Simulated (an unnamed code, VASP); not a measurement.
**One calculation of Ru5C, two programs**

The input INCAR:

```
ALGO = Normal
DIPOL = 0.5 0.5 0.364
EDIFF = 1E-6
ENCUT = 520
GGA = CA
IDIPOL = 3
ISIF = 2
ISMEAR = 0
ISPIN = 2
KPAR = 4
LASPH = T
LCHARG = T
LDIPOL = T
LMAXMIX = 4
LORBIT = 11
LREAL = F
LVACPOTAV = T
LVHAR = T
LWAVE = F
MAGMOM = 0 0 0 0 0 2
NBANDS = 50
NELM = 150
PREC = Accurate
SIGMA = 0.1
```

The input KPOINTS:

```
k-points
0
Gamma
  12 12 1
```

The input POSCAR:

```
Ru5C
1.0
    2.6740588505      0.0000000000      0.0000000000
   -1.3370294253      2.3158028958      0.0000000000
    0.0000000000      0.0000000000     25.3999246690
Ru C
5 1
Direct
    0.6666666667      0.3333333333      0.1574807820
    0.3333333333      0.6666666667      0.2406849853
    0.6666666667      0.3333333333      0.3240221034
    0.3333333333      0.6666666667      0.4078536871
    0.6666666667      0.3333333333      0.4881874585
    1.1666666667      0.3333333333      0.5677152534
```

Input for the unnamed code:

```yaml
crystal:
  lattice:
    - [2.6740588505, 0.0, 0.0]
    - [-1.3370294253, 2.3158028958, 0.0]
    - [0.0, 0.0, 25.399924669]
  atoms:
    - { symbol: Ru, position: [0.6666666667, 0.3333333333, 0.157480782] }
    - { symbol: Ru, position: [0.3333333333, 0.6666666667, 0.2406849853] }
    - { symbol: Ru, position: [0.6666666667, 0.3333333333, 0.3240221034] }
    - { symbol: Ru, position: [0.3333333333, 0.6666666667, 0.4078536871] }
    - { symbol: Ru, position: [0.6666666667, 0.3333333333, 0.4881874585] }
    - { symbol: C, position: [1.1666666667, 0.3333333333, 0.5677152534], spin: 2.0 }
basis:
  ecutwfc: 420
kpoints:
  mp_grid: { grid: [12, 12, 1] }
hamiltonian:
  xc: lda
  pseudopotentials: { kind: paw, paw: { folder: soft_1 } }
scf:
  occupations: { method: gaussian, width: 0.1 }
output:
  forces: true
  eigenvalues: true
  populations: true
magnetization:
  spin_polarized: true
efield:
  axis: 3
  dipole_correction: true
  ramp_width: 0.04
```

Alike in both runs: task single point; functional LDA; k mesh 12 × 12 × 1; occupations gaussian, width 0.1 eV; collinear spin.

|  | VASP | unnamed code |
| --- | --- | --- |
| version | VASP 6.6.1 | unnamed code |
| potentials or method | VASP PAW LDA potentials, release 64 (Ru_pv, C), cutoff 520 eV | scalar-relativistic, plane waves, PAW |
| valence electrons in the cell | 74 | 84 |

|  | VASP | unnamed code | unnamed code less VASP |
| --- | --- | --- | --- |
| gap on the k mesh at the Fermi level (eV) | none | none | - |
| rms of the force components (eV/Å) | 1.010 | 1.007 | -0.0032 |
| net moment per atom (μB) | 0.00 | 0.00 | 0.000 |
| work function, face that differs most (eV) | 5.46 | 5.46 | -0.001 |

LDA's correlation is that of Perdew and Zunger in VASP and of Perdew and Wang (1992) in the unnamed code. Atom by atom the forces differ by 0.017 eV/Å (rms over components). A gap of «none» marks a metal or a gap that the smearing closes. VASP's potentials hold 74 valence electrons a cell and the unnamed code's 84, so a difference there can come from the potentials and not from the codes. The unnamed code's warnings: seeded moment not kept.

Time and hardware:

|  | unnamed code | VASP |
| --- | --- | --- |
| wall time | 40 s | not given |
| run on | 2 threads | 4 cores (one MPI rank each) |
| processor | Intel Xeon Platinum 8488C (Sapphire Rapids) | Intel Xeon Platinum 8375C (Ice Lake) |
| launch command | `dft run input.yaml --threads 2 --pin off --max-ram 6144MiB --backend cpu --events-out ev --progress --plain --runs-dir out` | `mpirun -np 4 vasp_std > vasp.out` |

Each run was timed once on a shared host, so it is rough. A time includes anything else that the run computed. The unnamed code was a development build. These times show the scale of the cost.
